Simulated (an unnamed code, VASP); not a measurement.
## CuSi: VASP beside the unnamed code

The input INCAR:

```
SYSTEM = CuSi
PREC = Accurate ; ENCUT = 600
EDIFF = 1E-6 ; ISMEAR = 0
SIGMA = 0.1 ; LREAL = .False.
LASPH = .True. ; NELM = 100
ALGO = Normal ; ISIF = 3
LWAVE = .False. ; LCHARG = .False.
GGA = PE ; IBRION = 2
NSW = 90 ; EDIFFG = -0.04
```

KPOINTS

```
regular mesh
0
Gamma
  6 6 4
  0 0 0
```

The input POSCAR:

```
CuSi
1.0
    2.7949143600      0.0000000000      0.0000000000
   -1.3974571800      2.4204668400      0.0000000000
    0.0000000000      0.0000000000      4.5640951500
Si Cu
1 1
Direct
    0.3333333300      0.6666666700      0.0000000000
    0.6666666700      0.3333333300      0.5000000000
```

Input for the unnamed code:

```yaml
crystal:
  lattice:
    - [2.79491436, 0.0, 0.0]
    - [-1.39745718, 2.42046684, 0.0]
    - [0.0, 0.0, 4.56409515]
  atoms:
    - { symbol: Si, position: [0.33333333, 0.66666667, 0.0] }
    - { symbol: Cu, position: [0.66666667, 0.33333333, 0.5] }
basis:
  ecutwfc: 420
kpoints:
  mp_grid: { grid: [6, 6, 4] }
hamiltonian:
  xc: pbe
scf:
  occupations: { method: gaussian, width: 0.1 }
  lower_state_search: "off"
output:
  forces: true
  stress: true
  eigenvalues: true
relax:
  adjacent_minimum: "off"
  f_tol: 0.04
  max_steps: 70
  cell: { stress_tol: 0.4 }
```

Alike in both runs: task relaxation of cell and atoms; functional PBE; k mesh 6 × 6 × 4; occupations gaussian, width 0.1 eV; no spin polarisation.

|  | VASP | unnamed code |
| --- | --- | --- |
| version | VASP 6.6.1 | unnamed code |
| potentials or method | VASP PAW PBE potentials, release 64 (Si, Cu), cutoff 600 eV | scalar-relativistic, plane waves, PAW |
| valence electrons in the cell | 15 | 23 |

The unnamed code gave:

| Quantity | Value |
| --- | --- |
| gap on the k mesh at the Fermi level, each at its own relaxed structure (eV) | none |
| relaxed volume (Å³/atom) | 12.98 |
| relaxed cell length with the largest relative difference (Å) | 4.303 |

Task: What did VASP give for the same quantities?

Result: gap on the k mesh at the Fermi level, each at its own relaxed structure (eV): none; relaxed volume (Å³/atom): 13.00; relaxed cell length with the largest relative difference (Å): 4.275.

A gap of «none» marks a metal or a gap that the smearing closes. VASP's potentials hold 15 valence electrons a cell and the unnamed code's 23, so a difference there can come from the potentials and not from the codes.

The k mesh is coarse, so the values compare programs but aren't converged. Noted on VASP's run: the volume moved by over 15 %.

How long it took:

|  | VASP | unnamed code |
| --- | --- | --- |
| wall time | not given | 15 s |
| run on | 1 core | 1 thread |
| processor | AMD EPYC 9R45 (Zen 5) | Intel Xeon at 2.7 GHz |
| launch command | `mpirun -np 1 vasp_std > vasp.out` | `dft run input.yaml --threads 1 --pin off --max-ram 2560MiB --backend cpu --events-out ev --progress --plain --runs-dir out` |

Each time is that of a single run on a host shared with other jobs, which can slow it. The unnamed code's time covers its whole relaxation, of 9 steps. The unnamed code was a development build. These times show the scale of the cost.
